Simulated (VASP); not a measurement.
The system is Li2ClF.

```
F Li Cl
1.0
     3.34315    0.00000    0.00000
     0.00000    3.34315    0.00000
     0.00000    0.00000    4.52536
F Li Cl
1 2 1
Direct
  0.00000 0.00000 0.00000
  0.00000 0.00000 0.50000
  0.50000 0.50000 0.00000
  0.50000 0.50000 0.50000
```

This cell differs from its parent crystal: uniaxial z strain -1.7%.

Base run:

* Program: VASP 6.6.1
* Functional: PBE
* Potentials or basis: VASP PAW PBE potentials, release 64 (F, Li_sv, Cl)
* Cutoff: 520 eV
* k mesh: 8 × 8 × 6
* Occupations: fermi-dirac, width 0.02 eV
* Spin: no spin polarisation

Its results: band gap on the k mesh 6.63 eV.

Q: The run is repeated on the same cell with these changes: functional from PBE to r2SCAN; occupations from fermi-dirac, width 0.02 eV to gaussian, width 0.01 eV. What comes out?

A: Band gap on the k mesh 7.33 eV.

A k mesh can miss the band edges.

Wall-clock times with 4 atoms in the input: PBE single point, 92 s; r2SCAN single point, 6.2 min. They ran on one MPI rank of virtual AMD Turin. Each time covers all that its run computed. The hosts were shared with other jobs, which can slow a run.
